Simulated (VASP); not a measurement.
# GdMn (Pm-3m) in VASP: further runs, part 2 of 2

VASP 6.6.1.

## Step 3: Single point, PBEsol, collinear spin, ferrimagnetic start

This run uses another cell than the first one, of 20.87 Å³/atom, 1.018 times its volume.

File INCAR:

```
  PREC = Accurate
  ENCUT = 520
  EDIFF = 1E-6
  ISMEAR = 0
  SIGMA = 0.05
  LREAL = False
  LASPH = True
  NELM = 150
  ALGO = Normal
  ISIF = 2
  LWAVE = False
  LCHARG = True
  ISPIN = 2
  MAGMOM = 7.9 -3.7
  LORBIT = 11
  LMAXMIX = 6
  GGA = PS
  LELF = True
  LVHAR = True
  NBANDS = 26
```

File KPOINTS:

```
Automatic mesh
0
Gamma
  10 10 10
```

File POSCAR:

```
GdMn
1.0
    3.4686282288      0.0000000000      0.0000000000
    0.0000000000      3.4686282288      0.0000000000
    0.0000000000      0.0000000000      3.4686282288
Gd Mn
1 1
Direct
    0.0000000000      0.0000000000      0.0000000000
    0.5000000000      0.5000000000      0.5000000000
```

Potentials or basis: VASP PAW PBE potentials, release 64 (Gd, Mn_pv).

Launch:

```sh
$ cat potpaw_PBE.64/Gd/POTCAR potpaw_PBE.64/Mn_pv/POTCAR > POTCAR
$ mpirun -np 1 vasp_std > vasp.out
```

OUTCAR:

```text
PREC = Accurate
   ENCUT = 520
   EDIFF = 1E-6
   ISMEAR = 0
   LREAL = False
   LASPH = True
   NELM = 150
   ISIF = 2
   ISPIN = 2
   LORBIT = 11
   GGA = PS

 ion  position               nearest neighbor table
   1  0.000  0.000  0.000-   2 3.00   2 3.00   2 3.00   2 3.00   2 3.00   2 3.00   2 3.00   2 3.00

   2  0.500  0.500  0.500-   1 3.00   1 3.00   1 3.00   1 3.00   1 3.00   1 3.00   1 3.00   1 3.00

  LATTYP: Found a simple cubic cell.
 ALAT       =     3.4686282288

  Lattice vectors:

 A1 = (   3.4686282288,   0.0000000000,   0.0000000000)
 A2 = (   0.0000000000,   3.4686282288,   0.0000000000)
 A3 = (   0.0000000000,   0.0000000000,   3.4686282288)

Analysis of symmetry for initial positions (statically):
=====================================================================
 Subroutine PRICEL returns:
 Original cell was already a primitive cell.

 Routine SETGRP: Setting up the symmetry group for a
 simple cubic supercell.

 Subroutine GETGRP returns: Found 48 space group operations
 (whereof 48 operations were pure point group operations)
 out of a pool of 48 trial point group operations.

The static configuration has the point symmetry O_h .

Analysis of symmetry for dynamics (positions and initial velocities):
=====================================================================
 Subroutine PRICEL returns:
 Original cell was already a primitive cell.

 Routine SETGRP: Setting up the symmetry group for a
 simple cubic supercell.

 Subroutine GETGRP returns: Found 48 space group operations
 (whereof 48 operations were pure point group operations)
 out of a pool of 48 trial point group operations.

The dynamic configuration has the point symmetry O_h .

Analysis of structural, dynamic, and magnetic symmetry:
=====================================================================
 Subroutine PRICEL returns:
 Original cell was already a primitive cell.

 Routine SETGRP: Setting up the symmetry group for a
 simple cubic supercell.

 Subroutine GETGRP returns: Found 48 space group operations
 (whereof 48 operations were pure point group operations)
 out of a pool of 48 trial point group operations.

The overall configuration has the point symmetry O_h .

 Subroutine INISYM returns: Found 48 space group operations
 (whereof 48 operations are pure point group operations),
 and found     1 'primitive' translations

----------------------------------------------------------------------------------------

                                     Primitive cell

  volume of cell :      41.7324

  direct lattice vectors                    reciprocal lattice vectors
     3.468628229  0.000000000  0.000000000     0.288298409  0.000000000  0.000000000
     0.000000000  3.468628229  0.000000000     0.000000000  0.288298409  0.000000000
     0.000000000  0.000000000  3.468628229     0.000000000  0.000000000  0.288298409

  length of vectors
     3.468628229  3.468628229  3.468628229     0.288298409  0.288298409  0.288298409

  position of ions in fractional coordinates (direct lattice)
     0.000000000  0.000000000  0.000000000
     0.500000000  0.500000000  0.500000000

  ion indices of the primitive-cell ions
   primitive index   ion index
                 1           1
                 2           2
[... 66 lines left out ...]
   ISPIN  =      2    spin polarized calculation?
   LNONCOLLINEAR =      F non collinear calculations
   LSORBIT =      F    spin-orbit coupling
   LASPH  =      T    aspherical Exc in radial PAW
   ENCUT  =  520.0 eV  38.22 Ry    6.18 a.u.   6.45  6.45  6.45*2*pi/ulx,y,z
   NELM   =    150;   NELMIN=  2; NELMDL= -5     # of ELM steps
   EDIFF  = 0.1E-05   stopping-criterion for ELM
   LREAL  =      F    real-space projection
   EDIFFG = 0.1E-04   stopping-criterion for IOM
   NSW    =      0    number of steps for IOM
   IBRION =     -1    ionic relax: 0-MD 1-quasi-New 2-CG
   NFREE  =      0    steps in history (QN), initial steepest desc. (CG)
   ISIF   =      2    stress and relaxation
   ISYM   =      2    0-nonsym 1-usesym 2-fastsym
   POTIM  = 0.5000    time-step for ionic-motion
   TEBEG  =    0.0;   TEEND  =   0.0 temperature during run
   PSTRESS=    0.0 pullay stress
   NELECT =      31.0000    total number of electrons
   NUPDOWN=      -1.0000    fix difference up-down
   EMIN   =  10.00;   EMAX   =-10.00  energy-range for DOS
   EFERMI =   0.00;   METHOD = LEGACY
   ISMEAR =     0;   SIGMA  =   0.05  broadening in eV -4-tet -1-fermi 0-gaus
   EFERMI_NEDOS =   21; number of points for ismear=-14 and -15
   IALGO  =     38    algorithm
   IMIX   =      4    mixing-type and parameters
     AMIX     =   0.40;   BMIX     =  1.00
     AMIX_MAG =   1.60;   BMIX_MAG =  1.00
  volume/ion in A,a.u.               =      20.87       140.81
  Fermi-wavevector in a.u.,A,eV,Ry     =   1.482647  2.801796 29.908883  2.198241
  Thomas-Fermi vector in A             =   2.596407
   LORBIT       =     11    0 simple, 1 ext, 2 COOP (PROOUT), +10 PAW based schemes
   GGA     = PS    functional components
   LHFCALC =     F    Hartree Fock is set to
   AEXX    =    0.0000 exact exchange contribution
   IVDW    =     0    specifies the selected vdW correction
   LEPSILON=     F    determine dielectric tensor
   LRPA    =     F    only Hartree local field effects (RPA)
 spin polarized calculation
 Gauss-broadening in eV      SIGMA  =   0.05
  energy-cutoff  :      520.00
  volume of cell :       41.73
 maximum number of plane-waves:      1141
 NGX is ok and might be reduce to    28
   NGX = 13   NGY = 13   NGZ = 13

 number of electron      30.9999990 magnetization       4.1033006

 Free energy of the ion-electron system (eV)
  ---------------------------------------------------
  ext. energy  EPLUGINS =         0.00000000
  ---------------------------------------------------
  free energy    TOTEN  =       -21.21341326 eV

  energy without entropy =      -21.20900901  energy(sigma->0) =      -21.21121114

 E-fermi :   4.9978     XC(G=0): -11.4946

 val. band max:        4.9966653801   @ k =   0.4000   0.2000   0.2000
 cond. band min:       5.0031535498   @ k =   0.5000   0.4000   0.4000
 fundamental gap:      0.0064881697
 Fermi energy:         4.9978201866

 spin component 1

 k-point     1 :       0.0000    0.0000    0.0000
  band No.  band energies     occupation
      1     -40.9987      1.00000
      2     -40.9987      1.00000
      3     -40.9987      1.00000
      4     -39.6565      1.00000
      5     -16.8500      1.00000
      6     -16.8500      1.00000
[... 685 lines left out ...]
     25       9.9572      0.00000
     26      11.6595      0.00000

 [... further k-points ...]

 spin component 2

 k-point     1 :       0.0000    0.0000    0.0000
  band No.  band energies     occupation
      1     -44.3672      1.00000
      2     -44.3672      1.00000
      3     -44.3672      1.00000
      4     -36.4587      1.00000
      5     -14.4763      1.00000
      6     -14.4763      1.00000
[... 685 lines left out ...]
     25      10.7604      0.00000
     26      12.3855      0.00000

 [... further k-points ...]

------------------------ aborting loop because EDIFF is reached ----------------------------------------

  FORCE on cell =-STRESS in cart. coord.  units (eV):
  Direction    XX          YY          ZZ          XY          YZ          ZX
  --------------------------------------------------------------------------------------
  -------------------------------------------------------------------------------------
  Total       -0.2936292     -0.2936292     -0.2936292     -0.0000000     -0.0000000      0.0000000
  in kB      -11.2729237    -11.2729237    -11.2729237     -0.0000000     -0.0000000      0.0000000
  external PRESSURE =     -11.2729237 kB  Pullay stress =       0.0000000 kB

 VOLUME and BASIS-vectors are now :
 -----------------------------------------------------------------------------
  energy-cutoff  :      520.00
  volume of cell :       41.73
      direct lattice vectors                 reciprocal lattice vectors
     3.468628229  0.000000000  0.000000000     0.288298409  0.000000000  0.000000000
     0.000000000  3.468628229  0.000000000     0.000000000  0.288298409  0.000000000
     0.000000000  0.000000000  3.468628229     0.000000000  0.000000000  0.288298409

 POSITION                                       TOTAL-FORCE (eV/Angst)
 -----------------------------------------------------------------------------------
      0.00000      0.00000      0.00000         0.000000      0.000000      0.000000
      1.73431      1.73431      1.73431         0.000000      0.000000      0.000000
 -----------------------------------------------------------------------------------
    total drift:                                0.000000      0.000000      0.000000

  FREE ENERGIE OF THE ION-ELECTRON SYSTEM (eV)
  ---------------------------------------------------
  free  energy   TOTEN  =       -21.2134132644 eV

  energy  without entropy=      -21.2090090120  energy(sigma->0) =      -21.21121114

 total charge

# of ion       s       p       d       f       tot
--------------------------------------------------
    1        2.071   5.554   0.678   6.971  15.273
    2        0.391   6.165   5.008   0.000  11.564
--------------------------------------------------
tot          2.462  11.719   5.686   6.971  26.837

 magnetization (x)

# of ion       s       p       d       f       tot
--------------------------------------------------
    1        0.017  -0.077   0.254   6.800   6.994
    2       -0.056   0.007  -3.206   0.000  -3.255
--------------------------------------------------
tot         -0.040  -0.070  -2.952   6.800   3.739
```

OSZICAR:

```text
N       E                     dE             d eps       ncg     rms          rms(c)
DAV:   1     0.208339492266E+03    0.20834E+03   -0.13304E+04  8096   0.597E+03
DAV:   2     0.102339886190E+02   -0.19811E+03   -0.17557E+03  7394   0.552E+02
[... 25 lines left out ...]
DAV:  28    -0.212135626407E+02    0.20505E-03   -0.29449E-04  8044   0.449E-01    0.479E-01
DAV:  29    -0.212133348792E+02    0.22776E-03   -0.12243E-03  7304   0.886E-01    0.265E-01
DAV:  30    -0.212134294230E+02   -0.94544E-04   -0.26960E-04  9856   0.280E-01    0.229E-01
DAV:  31    -0.212134048541E+02    0.24569E-04   -0.12334E-04  8670   0.262E-01    0.172E-01
DAV:  32    -0.212134126333E+02   -0.77792E-05   -0.32056E-05  9888   0.897E-02    0.166E-01
DAV:  33    -0.212134132644E+02   -0.63108E-06   -0.79093E-06  8530   0.396E-02
   1 F= -.21213413E+02 E0= -.21211211E+02  d E =-.440425E-02  mag=     4.1051
```

Run time: 8.5 min. Hardware: 1 thread of Oxide Virtual Turin-like, shared host; peak memory 0.22 GiB.

What came out:

| Quantity | Value |
| --- | --- |
| Free energy | -21.2134 eV |
| Pressure | -1.1 GPa |
| Net moment | 4.10 μB per cell |
| Site moments | Gd +6.99; Mn -3.25 μB |
| Valence electrons inside the program's atomic spheres | Gd 15.27; Mn 11.56 |

Caveat: the PAW data sets were made with another functional, which shifts forces and pressure a little; spin-orbit coupling is left out, which moves the levels of the heavy elements; without U or exact exchange the f levels are misplaced, which can close gaps and shift moments and volumes. The state reached can hang on the start; a lower one may exist.

## Step 4: Single point, PBEsol, collinear spin, ferrimagnetic start (volume scaled by 1.020)

File INCAR:

```
PREC = Accurate
ENCUT = 520
EDIFF = 1E-6
ISMEAR = 0
SIGMA = 0.05
LREAL = F
LASPH = T
NELM = 150
ALGO = Normal
ISIF = 2
LWAVE = F
LCHARG = T
ISPIN = 2
MAGMOM = 7.89 -3.61
LORBIT = 11
LMAXMIX = 6
GGA = PS
LELF = T
LVHAR = T
NBANDS = 26
```

KPOINTS is that of step 3.

File POSCAR:

```
GdMn
1.0
    3.4703629459      0.0000000000      0.0000000000
    0.0000000000      3.4703629459      0.0000000000
    0.0000000000      0.0000000000      3.4703629459
Gd Mn
1 1
Direct
    0.0000000000      0.0000000000      0.0000000000
    0.5000000000      0.5000000000      0.5000000000
```

Launch:

```sh
$ cat potpaw_PBE.64/Gd/POTCAR potpaw_PBE.64/Mn_pv/POTCAR > POTCAR
$ mpirun -np 1 vasp_std > vasp.out
```

It took 8.7 min on 1 thread of Oxide Virtual Turin-like, shared host; peak memory 0.22 GiB.

The run converged. Its results:

* Free energy: -21.2131 eV
* Pressure: -0.9 GPa
* Net moment: 4.10 μB per cell
* Site moments: Gd +7.00; Mn -3.26 μB
* Valence electrons inside the program's atomic spheres: Gd 15.27; Mn 11.56

Levels at points of the mesh, in eV from the Fermi level:
Spin up:
```
           k point  band 13  band 14  band 15  band 16  band 17  band 18  band 19  band 20  band 21  band 22
(0.00, 0.00, 0.00)    -4.26    -4.26    -4.23    -2.24    -2.24     0.75     0.75     0.75     2.49     2.49
(0.50, 0.00, 0.00)    -4.20    -4.20    -3.05    -2.01    -0.09    -0.04     0.87     0.87     1.26     1.82
(0.50, 0.50, 0.00)    -4.21    -4.19    -3.35    -2.06    -0.38    -0.38     1.53     1.53     1.57     1.62
(0.50, 0.50, 0.50)    -4.22    -4.22    -1.62    -1.62    -1.62     0.22     0.22     0.22     1.60     1.60
```
Spin down:
```
           k point  band 11  band 12  band 13  band 14  band 15  band 16
(0.00, 0.00, 0.00)    -2.02    -2.02    -2.02     0.96     0.96     0.96
(0.50, 0.00, 0.00)    -2.11    -2.11    -1.94    -0.72     1.03     1.03
(0.50, 0.50, 0.00)    -2.53    -1.45    -0.80     0.61     0.61     0.94
(0.50, 0.50, 0.50)    -1.43    -1.43    -1.30    -1.30    -1.30     0.44
```

Caveat: the cell differs from its parent crystal (volume scaled by 1.020); the PAW data sets were made with another functional, which shifts forces and pressure a little; spin-orbit coupling is left out, which moves the levels of the heavy elements; without U or exact exchange the f levels are misplaced, which can close gaps and shift moments and volumes. The state reached can hang on the start; a lower one may exist.

## Step 5: Single point, PBEsol, collinear spin, ferrimagnetic start (volume scaled by 1.040)

File INCAR:

```
PREC = Accurate ; ENCUT = 520
EDIFF = 1E-6 ; ISMEAR = 0
SIGMA = 0.05 ; LREAL = F
LASPH = T ; NELM = 150
ALGO = Normal ; ISIF = 2
LWAVE = F ; LCHARG = T
ISPIN = 2 ; MAGMOM = 7.9 -3.67
LORBIT = 11 ; LMAXMIX = 6
GGA = PS ; LELF = T
LVHAR = T ; NBANDS = 26
```

File KPOINTS:

```
regular mesh
0
Gamma
  10 10 10
```

File POSCAR:

```
GdMn
1.0
    3.4928984016      0.0000000000      0.0000000000
    0.0000000000      3.4928984016      0.0000000000
    0.0000000000      0.0000000000      3.4928984016
Gd Mn
1 1
Direct
    0.0000000000      0.0000000000      0.0000000000
    0.5000000000      0.5000000000      0.5000000000
```

Launch:

```sh
$ cat potpaw_PBE.64/Gd/POTCAR potpaw_PBE.64/Mn_pv/POTCAR > POTCAR
$ mpirun -np 1 vasp_std > vasp.out
```

It took 6.7 min on 1 thread of Oxide Virtual Turin-like, shared host; peak memory 0.23 GiB.

The run converged. Its results:

```
Free energy                                           : -21.2062 eV
Pressure                                              : -1.8 GPa
Net moment                                            : 4.06 μB per cell
Site moments                                          : Gd +7.00; Mn -3.31 μB
Valence electrons inside the program's atomic spheres : Gd 15.26; Mn 11.54
```

Levels at points of the mesh, in eV from the Fermi level:
Spin up:
| k point | band 13 | band 14 | band 15 | band 16 | band 17 | band 18 | band 19 | band 20 | band 21 | band 22 |
| --- | --- | --- | --- | --- | --- | --- | --- | --- | --- | --- |
| (0.00, 0.00, 0.00) | -4.32 | -4.32 | -4.29 | -2.18 | -2.18 | 0.76 | 0.76 | 0.76 | 2.45 | 2.45 |
| (0.50, 0.00, 0.00) | -4.26 | -4.26 | -3.05 | -2.05 | -0.07 | -0.03 | 0.87 | 0.87 | 1.26 | 1.79 |
| (0.50, 0.50, 0.00) | -4.27 | -4.26 | -3.30 | -2.03 | -0.35 | -0.35 | 1.44 | 1.44 | 1.55 | 1.60 |
| (0.50, 0.50, 0.50) | -4.28 | -4.28 | -1.59 | -1.59 | -1.59 | 0.21 | 0.21 | 0.21 | 1.58 | 1.58 |
Spin down:
| k point | band 10 | band 11 | band 12 | band 13 | band 14 | band 15 | band 16 | band 17 |
| --- | --- | --- | --- | --- | --- | --- | --- | --- |
| (0.00, 0.00, 0.00) | -3.25 | -2.06 | -2.06 | -2.06 | 0.91 | 0.91 | 0.91 | 0.92 |
| (0.50, 0.00, 0.00) | -2.56 | -2.15 | -2.15 | -1.99 | -0.79 | 0.97 | 0.98 | 1.02 |
| (0.50, 0.50, 0.00) | -2.55 | -2.55 | -1.50 | -0.86 | 0.57 | 0.57 | 0.89 | 0.93 |
| (0.50, 0.50, 0.50) | -2.33 | -1.48 | -1.48 | -1.27 | -1.27 | -1.27 | 0.40 | 0.93 |

Caveat: the cell differs from its parent crystal (volume scaled by 1.040); the PAW data sets were made with another functional, which shifts forces and pressure a little; spin-orbit coupling is left out, which moves the levels of the heavy elements; without U or exact exchange the f levels are misplaced, which can close gaps and shift moments and volumes. The state reached can hang on the start; a lower one may exist.

## Step 6: The runs side by side

| cell | k mesh | gap on the mesh (eV) | pressure (GPa) | moment (μB) |
| --- | --- | --- | --- | --- |
| a = 3.448 Å, 2 atoms | 10 × 10 × 10, shifted | none | -0.1 | 4.15 |
| a = 3.469 Å, 2 atoms | 10 × 10 × 10 | none | -1.1 | 4.10 |
| a = 3.470 Å, 2 atoms | 10 × 10 × 10 | none | -0.9 | 4.10 |
| a = 3.493 Å, 2 atoms | 10 × 10 × 10 | none | -1.8 | 4.06 |

Alike in all rows: task single point; level PBEsol; potentials or basis VASP PAW PBE potentials, release 64 (Gd, Mn_pv); spin collinear, ferrimagnetic start; cutoff (eV) 520; smearing gaussian 0.05 eV.

Caveats: the PAW data sets were made with another functional, which shifts forces and pressure a little; spin-orbit coupling is left out, which moves the levels of the heavy elements; without U or exact exchange the f levels are misplaced, which can close gaps and shift moments and volumes.

Absolute energies hang on the potentials; compare differences alone.
